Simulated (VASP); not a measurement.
LaH: single point with PBE

Crystal: LaH.

```
La H
1.0
     0.00000    2.55089    2.55089
     2.55089    0.00000    2.55089
     2.55089    2.55089    0.00000
La H
1 1
Direct
  0.00000 0.00000 0.00000
  0.50000 0.50000 0.50000
```

```
Program                : VASP 6.6.1
Task                   : single point
Functional             : PBE
Potentials or basis    : VASP PAW PBE potentials, release 64 (La, H)
Cutoff                 : 520 eV
k mesh                 : 14 × 14 × 14
Occupations            : gaussian, width 0.1 eV
Spin                   : no spin polarisation
Dipole correction      : no
Further INCAR settings : ALGO = Fast; EDIFF = 1e-06; NBANDS = 13
```

```json
{
  "Pressure": "5.6 GPa",
  "Band gap on the k mesh": "zero (bands 6 and 7 overlap by 1.41 eV)"
}
```

Levels at points of the mesh, in eV from the Fermi level:
```csv
k point,band 3,band 4,band 5,band 6,band 7,band 8,band 9,band 10
"(0.00, 0.00, 0.00)",-15.61,-15.61,-6.25,1.27,1.31,1.31,1.31,1.80
"(0.50, 0.00, 0.00)",-15.85,-15.85,-3.18,-2.25,0.75,0.75,1.73,1.96
"(0.50, 0.50, 0.00)",-16.31,-16.31,-6.21,-1.93,2.01,2.01,2.06,2.08
```

Run time: 110 s on 1 thread of Oxide Virtual Turin-like Processor, on a shared host, peak memory 0.17 GiB.

Caveat: the cell stands under pressure; spin-orbit coupling is left out, which moves the levels of the heavy elements.
